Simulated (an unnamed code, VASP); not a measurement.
# CsBr: VASP beside the unnamed code

```xyz
2
Lattice="0.0000 4.0918 4.0918 4.0918 0.0000 4.0918 4.0918 4.0918 0.0000" Properties=species:S:1:pos:R:3 pbc="T T T"
Cs    0.0000    0.0000    0.0000
Br    2.0459    2.0459    2.0459
```

Alike in both runs: task single point; functional r2SCAN; k mesh 4 × 4 × 4; no spin polarisation.

```csv
,VASP,unnamed code
version,VASP 6.6.1,unnamed code
potentials or method,"VASP PAW PBE potentials, release 64 (Cs_sv, Br)","plane waves, PAW"
plane-wave cutoff (eV),550,500
occupations,"gaussian, width 0.01 eV",fixed
valence electrons in the cell,16,16
```

|  | VASP | unnamed code | unnamed code less VASP |
| --- | --- | --- | --- |
| gap on the k mesh at the Fermi level (eV) | 4.55 | 4.56 | +0.005 |
| pressure (GPa) | 0.0 | 0.0 | -0.02 |

VASP's potentials were made for PBE, not for r2SCAN.

Spin-orbit coupling is off throughout.

Time and hardware:

|  | VASP | unnamed code |
| --- | --- | --- |
| wall time | not given | 4.2 s |
| run on | 1 core | 2 threads |
| processor | Intel Xeon Platinum 8375C (Ice Lake) | Intel Xeon Platinum 8259CL (Skylake/Cascade Lake) |
| launch command | `mpirun -np 1 vasp_std > vasp.out` | `dft run input.yaml --threads 2 --pin off --max-ram 2764MiB --backend cpu --events-out ev --progress --plain --runs-dir out` |

Each run was timed once on a shared host, so it is rough. A run may also have computed things that aren't shown. The unnamed code was a development build. These times show the scale of the cost.
